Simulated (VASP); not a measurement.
A run of VASP 6.6.1 is set up as follows.

INCAR

```
PREC = Accurate
ENCUT = 520
EDIFF = 1E-6
ISMEAR = 0
SIGMA = 0.1
LREAL = False
LASPH = True
NELM = 100
ALGO = Normal
ISIF = 2
LWAVE = False
LCHARG = False
GGA = PE
NBANDS = 30
```

The input KPOINTS:

```
Automatic mesh
0
Gamma
  12 12 6
```

POSCAR

```
Sn3H2
1.0
    3.6046779442      0.0000000000      0.0000000000
   -1.8023389721      3.1217426721      0.0000000000
    0.0000000000      0.0000000000      8.5323915437
Sn H
3 2
Direct
    0.0000000000      0.0000000000      0.0000000000
    0.3333333333      0.6666666667      0.6927812607
    0.6666666667      0.3333333333      0.3072187393
    0.3333333333      0.6666666667      0.3989562380
    0.6666666667      0.3333333333      0.6010437620
```

Potentials or basis: VASP PAW PBE potentials, release 64 (Sn_d, H).

Launch:

```bash
$ cat potpaw_PBE.64/Sn_d/POTCAR potpaw_PBE.64/H/POTCAR > POTCAR
$ mpirun -np 1 vasp_std > vasp.out
```

(1) What does it give for the pressure?

(2) What does it give for the band gap on the k mesh?

## Answers

(1) -0.1 GPa.

(2) zero (bands 22 and 23 overlap by 6.40 eV).

Caveat: spin-orbit coupling is left out, which moves the levels of the heavy elements.

Time and hardware: the PBE single point behind this (5 atoms in its input) took 7.3 min of wall time on one MPI rank of Intel Xeon Platinum 8259CL (Skylake/Cascade Lake). The host was shared with other jobs, which can slow a run.
